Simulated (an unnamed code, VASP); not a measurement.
**Al2SbP in VASP and in the unnamed code**

POSCAR

```
Al2SbP
1.0
    4.1137897787      0.0000000000      0.0000000000
    0.0000000000      4.1137897787      0.0000000000
    0.0000000000      0.0000000000      5.8979471652
P Al Sb
1 2 1
Direct
    0.0000000000      0.0000000000      0.0000000000
    0.0000000000      0.5000000000      0.7772076669
    0.5000000000      0.0000000000      0.2227923331
    0.5000000000      0.5000000000      0.5000000000
```

The input INCAR.step1:

```
PREC = Accurate
ENCUT = 520
EDIFF = 1E-5
ISMEAR = 0
SIGMA = 0.01
LREAL = F
LASPH = T
NELM = 100
ALGO = Normal
ISIF = 2
LWAVE = T
LCHARG = F
GGA = PE
NBANDS = 16
```

File INCAR.step2:

```
PREC = Accurate
ENCUT = 520
EDIFF = 1E-6
ISMEAR = 0
SIGMA = 0.01
LREAL = F
LASPH = T
NELM = 100
ALGO = Normal
ISIF = 2
LWAVE = F
LCHARG = F
GGA = PE
LHFCALC = T
HFSCREEN = 0.2079
PRECFOCK = Normal
ISTART = 1
NBANDS = 16
```

The input KPOINTS:

```
regular mesh
0
Gamma
  4 4 4
```

Input for the unnamed code:

```yaml
crystal:
  lattice:
    - [4.1137897787, 0.0, 0.0]
    - [0.0, 4.1137897787, 0.0]
    - [0.0, 0.0, 5.8979471652]
  atoms:
    - { symbol: P, position: [0.0, 0.0, 0.0] }
    - { symbol: Al, position: [0.0, 0.5, 0.7772076669] }
    - { symbol: Sb, position: [0.5, 0.5, 0.5] }
    - { symbol: Al, position: [0.5, 0.0, 0.2227923331] }
kpoints:
  mp_grid: { grid: [4, 4, 4] }
  band_path:
    path:
      - [0.0, 0.0, 0.0]
      - [0.0, 0.5, 0.0]
      - [0.5, 0.5, 0.0]
      - [0.0, 0.0, 0.5]
      - [0.0, 0.5, 0.5]
      - [0.5, 0.5, 0.5]
    npoints: 1
hamiltonian:
  xc: hse06
scf:
  occupations: { method: fixed }
  n_extra_bands: 5
output:
  forces: true
  stress: true
  eigenvalues: true
```

Change from the starting cell: uniaxial_z strain +1.1%.

Alike in both runs: task single point; functional HSE06; k mesh 4 × 4 × 4; no spin polarisation.

|  | VASP | unnamed code |
| --- | --- | --- |
| version | VASP 6.6.1 | unnamed code |
| potentials or method | VASP PAW PBE potentials, release 64 (P, Al, Sb) | plane waves, PAW |
| plane-wave cutoff (eV) | 520 | 420 |
| occupations | gaussian, width 0.01 eV | fixed |
| valence electrons in the cell | 16 | 26 |

|  | VASP | unnamed code | unnamed code less VASP |
| --- | --- | --- | --- |
| gap on the k mesh at the Fermi level (eV) | 1.28 | 1.25 | -0.030 |
| pressure (GPa) | -1.2 | -0.9 | +0.36 |
| rms of the force components (eV/Å) | 0.021 | 0.006 | -0.0156 |

VASP's potentials hold 16 valence electrons a cell and the unnamed code's 26, so a difference there can come from the potentials and not from the codes. The unnamed code's warnings: stress exchange threshold loose, stress scf threshold loose.

Neither program's run includes spin-orbit coupling.

Cost of the runs:

- unnamed code: 43 s of wall time on 4 threads (processor not recorded), started by `dft run input.yaml --threads 4 --pin off --max-ram 3686MiB --backend cpu --events-out ev --progress --plain --runs-dir out`.

Each run was timed once on a shared host, so it is rough. A run may also have computed things that aren't shown. The unnamed code was a development build. These times show the scale of the cost.
